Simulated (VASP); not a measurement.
# ThH (Fm-3m) in VASP: settings compared, part 2 of 2

VASP 6.6.1. The steps go on from the part before.

**3. Single point, LDA**

This run uses another cell than the first one, of 17.36 Å³/atom.

Input file INCAR:

```
SYSTEM = ThH
ALGO = Fast
EDIFF = 1E-7
ENCUT = 520
GGA = CA
ISIF = 2
ISMEAR = 0
LASPH = .TRUE.
LCHARG = .TRUE.
LELF = .TRUE.
LREAL = .FALSE.
LVHAR = .TRUE.
LWAVE = .FALSE.
NBANDS = 14
NELM = 60
PREC = Accurate
SIGMA = 0.05
```

Input file KPOINTS:

```
k-points
0
G
  12 12 12
  0 0 0
```

Input file POSCAR:

```
ThH
1.0
    0.0000000000      2.5893013879      2.5893013879
    2.5893013879      0.0000000000      2.5893013879
    2.5893013879      2.5893013879      0.0000000000
Th H
1 1
Direct
    0.5000000000      0.5000000000      0.5000000000
    0.0000000000      0.0000000000      0.0000000000
```

Potentials or basis: VASP PAW LDA potentials, release 64 (Th, H).

Started as:

```console
$ cat potpaw_LDA.64/Th/POTCAR potpaw_LDA.64/H/POTCAR > POTCAR
$ mpirun -np 1 vasp_std > vasp.out
```

Wall time 49 s (1 thread of Intel Xeon 6975P-C (Granite Rapids), shared host); peak memory 0.18 GiB.

Results (log left out):

| Property | Result |
| --- | --- |
| Free energy | -12.2980 eV |
| Pressure | -4.8 GPa |
| Band gap on the k mesh | zero (an odd number of electrons rules out a gap without spin polarisation) |

Levels at points of the mesh, in eV from the Fermi level:
```csv
k point,band 2,band 3,band 4,band 5,band 6,band 7,band 8,band 9,band 10,band 11
"(0.00, 0.00, 0.00)",-16.76,-16.76,-16.76,-7.53,0.41,0.80,0.80,0.80,1.22,1.22
"(0.50, 0.00, 0.00)",-18.87,-17.02,-17.02,-3.71,-3.36,0.17,0.17,1.20,1.52,1.52
"(0.50, 0.50, 0.00)",-18.62,-17.49,-17.49,-6.80,-2.54,1.62,1.62,1.71,1.78,2.43
```

Caveat: the cell stands under tension; spin-orbit coupling is left out, which moves the levels of the heavy elements; an odd number of electrons without spin polarisation forces a metal; a magnetic or distorted state may lie lower.

**4. Single point, PBE (19.10 Å³/atom)**

This run uses another cell than the first one, of 19.10 Å³/atom.

Input file INCAR:

```
SYSTEM = ThH
ALGO = Fast
EDIFF = 1E-6
ENCUT = 520
GGA = PE
ISIF = 2
ISMEAR = 0
LASPH = .True.
LCHARG = .False.
LREAL = .False.
LWAVE = .False.
NBANDS = 14
NELM = 100
PREC = Accurate
SIGMA = 0.05
```

Input file KPOINTS:

```
k-points
0
Gamma
  12 12 12
  0 0 0
```

Input file POSCAR:

```
ThH
1.0
    0.0000000000      2.6728843357      2.6728843357
    2.6728843357      0.0000000000      2.6728843357
    2.6728843357      2.6728843357      0.0000000000
Th H
1 1
Direct
    0.5000000000      0.5000000000      0.5000000000
    0.0000000000      0.0000000000      0.0000000000
```

Potentials or basis: VASP PAW PBE potentials, release 64 (Th, H).

Started as:

```console
$ cat potpaw_PBE.64/Th/POTCAR potpaw_PBE.64/H/POTCAR > POTCAR
$ mpirun -np 1 vasp_std > vasp.out
```

OUTCAR:

```text
SYSTEM = ThH
   EDIFF = 1E-6
   ENCUT = 520
   GGA = PE
   ISIF = 2
   ISMEAR = 0
   LASPH = .True.
   LREAL = .False.
   NELM = 100
   PREC = Accurate

 ion  position               nearest neighbor table
   1  0.500  0.500  0.500-
   2  0.000  0.000  0.000-

  LATTYP: Found a face centered cubic cell.
 ALAT       =     5.3457686714

  Lattice vectors:

 A1 = (   0.0000000000,   2.6728843357,   2.6728843357)
 A2 = (   2.6728843357,   0.0000000000,   2.6728843357)
 A3 = (   2.6728843357,   2.6728843357,   0.0000000000)

Analysis of symmetry for initial positions (statically):
=====================================================================
 Subroutine PRICEL returns:
 Original cell was already a primitive cell.

 Routine SETGRP: Setting up the symmetry group for a
 face centered cubic supercell.

 Subroutine GETGRP returns: Found 48 space group operations
 (whereof 48 operations were pure point group operations)
 out of a pool of 48 trial point group operations.

The static configuration has the point symmetry O_h .
[... 172 lines left out ...]
      2     -10.2419      2.00000
      3     -10.2419      2.00000
      4     -10.2419      2.00000
      5      -0.3034      2.00000
      6       7.5031      0.00000
      7       7.7521      0.00000
      8       7.7521      0.00000
      9       7.7521      0.00000
     10       8.2306      0.00000
     11       8.2306      0.00000
     12       8.2306      0.00000
     13      10.4024      0.00000
     14      10.9154      0.00000
[... 377 lines left out ...]
      1     -32.9397      2.00000
      2     -11.6578      2.00000
      3     -10.7257      2.00000
      4     -10.4886      2.00000
      5       2.5488      2.00000
      6       4.5749      2.00000
      7       7.2497      0.00000
      8       7.5785      0.00000
      9       8.2750      0.00000
     10       8.4290      0.00000
     11       8.5613      0.00000
     12       9.3929      0.00000
     13       9.4334      0.00000
     14       9.5329      0.00000

 [... further k-points ...]

------------------------ aborting loop because EDIFF is reached ----------------------------------------

  FORCE on cell =-STRESS in cart. coord.  units (eV):
  Direction    XX          YY          ZZ          XY          YZ          ZX
  --------------------------------------------------------------------------------------
  -------------------------------------------------------------------------------------
  Total       -1.4804967     -1.4804967     -1.4804967      0.0000000      0.0000000     -0.0000000
  in kB      -62.1079975    -62.1079975    -62.1079975      0.0000000      0.0000000     -0.0000000
  external PRESSURE =     -62.1079975 kB  Pullay stress =       0.0000000 kB

 VOLUME and BASIS-vectors are now :
 -----------------------------------------------------------------------------
  energy-cutoff  :      520.00
  volume of cell :       38.19
      direct lattice vectors                 reciprocal lattice vectors
     0.000000000  2.672884336  2.672884336    -0.187063837  0.187063837  0.187063837
     2.672884336  0.000000000  2.672884336     0.187063837 -0.187063837  0.187063837
     2.672884336  2.672884336  0.000000000     0.187063837  0.187063837 -0.187063837

 POSITION                                       TOTAL-FORCE (eV/Angst)
 -----------------------------------------------------------------------------------
      2.67288      2.67288      2.67288         0.000000     -0.000000      0.000000
      0.00000      0.00000      0.00000        -0.000000      0.000000     -0.000000
 -----------------------------------------------------------------------------------
    total drift:                                0.000000      0.000000      0.000000

  FREE ENERGIE OF THE ION-ELECTRON SYSTEM (eV)
  ---------------------------------------------------
  free  energy   TOTEN  =       -11.2763101589 eV

  energy  without entropy=      -11.2724149667  energy(sigma->0) =      -11.27436256
```

stdout:

```text
POSCAR found type information on POSCAR ThH
 POSCAR found :  2 types and       2 ions
 scaLAPACK will be used
 LDA part: xc-table for (Slater+PW92), standard interpolation
 POSCAR, INCAR and KPOINTS ok, starting setup
 FFT: planning ... GRIDC
 FFT: planning ... GRID_SOFT
 FFT: planning ... GRID
 WAVECAR not read
 entering main loop
WARNING in EDDRMM: call to ZHEGV failed, returncode =   8  4      5
```

Run time: 40 s. Hardware: 1 thread of Intel Xeon 6975P-C (Granite Rapids), shared host; peak memory 0.19 GiB.

Results:

```
Free energy            : -11.2763 eV
Pressure               : -6.2 GPa
Band gap on the k mesh : zero (an odd number of electrons rules out a gap without spin polarisation)
```

Caveat: the cell stands under tension; spin-orbit coupling is left out, which moves the levels of the heavy elements; an odd number of electrons without spin polarisation forces a metal; a magnetic or distorted state may lie lower.

**5. The runs side by side**

```tsv
level	potentials or basis	cell	gap on the mesh (eV)	pressure (GPa)
PBE	VASP PAW PBE potentials, release 64 (Th, H)	a = 3.857 Å, angles 60.0°, 2 atoms	none	-9.1
LDA	VASP PAW LDA potentials, release 64 (Th, H)	a = 3.662 Å, angles 60.0°, 2 atoms	none	-4.8
PBE	VASP PAW PBE potentials, release 64 (Th, H)	a = 3.780 Å, angles 60.0°, 2 atoms	none	-6.2
```

Alike in all rows: task single point; no spin polarisation; k mesh 12 × 12 × 12; cutoff (eV) 520; smearing gaussian 0.05 eV.

Caveats: the cell stands under tension; spin-orbit coupling is left out, which moves the levels of the heavy elements; an odd number of electrons without spin polarisation forces a metal; a magnetic or distorted state may lie lower.

Absolute energies hang on the potentials; compare differences alone.
